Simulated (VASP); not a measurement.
Write the native input for VASP 6.6.1 that does the following.

```
Task                               : single point
Functional                         : HSE06
Potentials or basis                : VASP PAW PBE potentials, release 64 (Ca_sv, O)
Cutoff                             : 520 eV
k mesh                             : 6 × 6 × 4
Occupations                        : gaussian, width 0.01 eV
Spin                               : no spin polarisation
Dipole correction                  : no
Grid for exact exchange (PRECFOCK) : Normal
Further INCAR settings             : ALGO = Normal; EDIFF = 1e-06; NBANDS = 24
Share of exact exchange            : 0.25
Screening parameter                : 0.2079 1/Å
```

Crystal: CaO.

```
CELL_PARAMETERS angstrom
3.88132 0.00000 0.00000
-1.94066 3.36132 0.00000
0.00000 0.00000 4.65118
ATOMIC_POSITIONS crystal
Ca 0.33333 0.66667 0.93750
Ca 0.66667 0.33333 0.43750
O 0.33333 0.66667 0.43750
O 0.66667 0.33333 0.93750
```

This cell differs from its parent crystal: strain -2.5%.

These files were run (other wordings do the same):

POSCAR

```
CaO
1.0
    3.8813170469      0.0000000000      0.0000000000
   -1.9406585234      3.3613191627      0.0000000000
    0.0000000000      0.0000000000      4.6511829651
Ca O
2 2
Direct
    0.3333333333      0.6666666667     -0.0625000000
    0.6666666667      0.3333333333      0.4375000000
    0.3333333333      0.6666666667      0.4375000000
    0.6666666667      0.3333333333      0.9375000000
```

INCAR.step1

```
PREC = Accurate ; ENCUT = 520
EDIFF = 1E-5 ; ISMEAR = 0
SIGMA = 0.01 ; LREAL = F
LASPH = T ; NELM = 100
ALGO = Normal ; ISIF = 2
LWAVE = T ; NBANDS = 24
GGA = PE ; KPAR = 4
```

INCAR.step2

```
PREC = Accurate ; ENCUT = 520
EDIFF = 1E-6 ; ISMEAR = 0
SIGMA = 0.01 ; LREAL = F
LASPH = T ; NELM = 100
ALGO = Normal ; ISIF = 2
LWAVE = F ; LCHARG = T
GGA = PE ; LHFCALC = T
HFSCREEN = 0.2079 ; PRECFOCK = Normal
LVHAR = T ; NBANDS = 24
ISTART = 1 ; KPAR = 4
```

KPOINTS

```
regular mesh
0
Gamma
  6 6 4
```

Potentials or basis: VASP PAW PBE potentials, release 64 (Ca_sv, O).

Command:

```bash
$ cat potpaw_PBE.64/Ca_sv/POTCAR potpaw_PBE.64/O/POTCAR > POTCAR
$ cp INCAR.step1 INCAR
$ mpirun -np 4 vasp_std > vasp.out
$ cp INCAR.step2 INCAR
$ mpirun -np 4 vasp_std > vasp.out
```

Results of the run:

```
Pressure               : 9.3 GPa
Band gap on the k mesh : 4.86 eV
```

Caveat: the cell differs from its parent crystal (strain -2.5%); the cell stands under pressure; the structure was generated, so it needn't be the stable form of CaO; the PAW data sets were made with another functional, which shifts forces and pressure a little.

It took 17 min on 4 MPI ranks on AMD EPYC 9R45 96-Core Processor (Zen 5), on a shared host, peak memory 0.3 GiB a rank.
